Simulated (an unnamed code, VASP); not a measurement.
BeC2: VASP beside the unnamed code

The input INCAR:

```
SYSTEM = BeC2
  PREC = Accurate
  ENCUT = 600
  EDIFF = 1E-6
  ISMEAR = 0
  SIGMA = 0.1
  LREAL = .FALSE.
  LASPH = .TRUE.
  NELM = 80
  ALGO = Normal
  ISIF = 3
  LWAVE = .FALSE.
  LCHARG = .FALSE.
  GGA = PE
  IBRION = 2
  NSW = 80
  EDIFFG = -0.01
```

KPOINTS

```
regular mesh
0
G
  21 21 21
  0 0 0
```

The input POSCAR:

```
BeC2
1.0
    1.2433617485      0.7178552402      3.5924146471
   -1.2433617485      0.7178552402      3.5924146471
    0.0000000000     -1.4357104803      3.5924146471
Be C
1 2
Direct
    0.0000000000      0.0000000000      0.0000000000
    0.8086011142      0.8086011142      0.8086011142
    0.1913988858      0.1913988858      0.1913988858
```

Input for the unnamed code:

```yaml
crystal:
  lattice:
    - [1.2433617485, 0.7178552402, 3.5924146471]
    - [-1.2433617485, 0.7178552402, 3.5924146471]
    - [0.0, -1.4357104803, 3.5924146471]
  atoms:
    - { symbol: Be, position: [0.0, 0.0, 0.0] }
    - { symbol: C, position: [0.8086011142, 0.8086011142, 0.8086011142] }
    - { symbol: C, position: [0.1913988858, 0.1913988858, 0.1913988858] }
basis:
  ecutwfc: 420
kpoints:
  mp_grid: { grid: [21, 21, 21] }
hamiltonian:
  xc: pbe
scf:
  occupations: { method: gaussian, width: 0.1 }
output:
  forces: true
  stress: true
  eigenvalues: true
relax:
  adjacent_minimum: "off"
  f_tol: 0.01
  max_steps: 60
  cell: { stress_tol: 0.1 }
```

Alike in both runs: task relaxation of cell and atoms; functional PBE; k mesh 21 × 21 × 21; occupations gaussian, width 0.1 eV; no spin polarisation.

```csv
,VASP,unnamed code
version,VASP 6.6.1,unnamed code
potentials or method,"VASP PAW PBE potentials, release 64 (Be, C), cutoff 600 eV","scalar-relativistic, plane waves, PAW"
valence electrons in the cell,10,10
```

```tsv
	VASP	unnamed code	unnamed code less VASP
gap on the k mesh at the Fermi level, each at its own relaxed structure (eV)	none	none	-
relaxed volume (Å³/atom)	6.41	6.40	-0.003
relaxed cell length with the largest relative difference (Å)	3.866	3.864	-0.0018
```

A gap of «none» marks a metal or a gap that the smearing closes.

Run times:

|  | VASP | unnamed code |
| --- | --- | --- |
| wall time | not given | 29 s |
| run on | 1 core | 1 thread |
| processor | Intel Xeon 6975P-C | not recorded |
| launch command | `mpirun -np 1 vasp_std > vasp.out` | `dft run input.yaml --threads 1 --pin off --max-ram 1331MiB --backend cpu --events-out ev --progress --plain --runs-dir out` |

Each time is that of a single run on a host shared with other jobs, which can slow it. The unnamed code's time covers its whole relaxation, of 5 steps. The unnamed code was a development build.
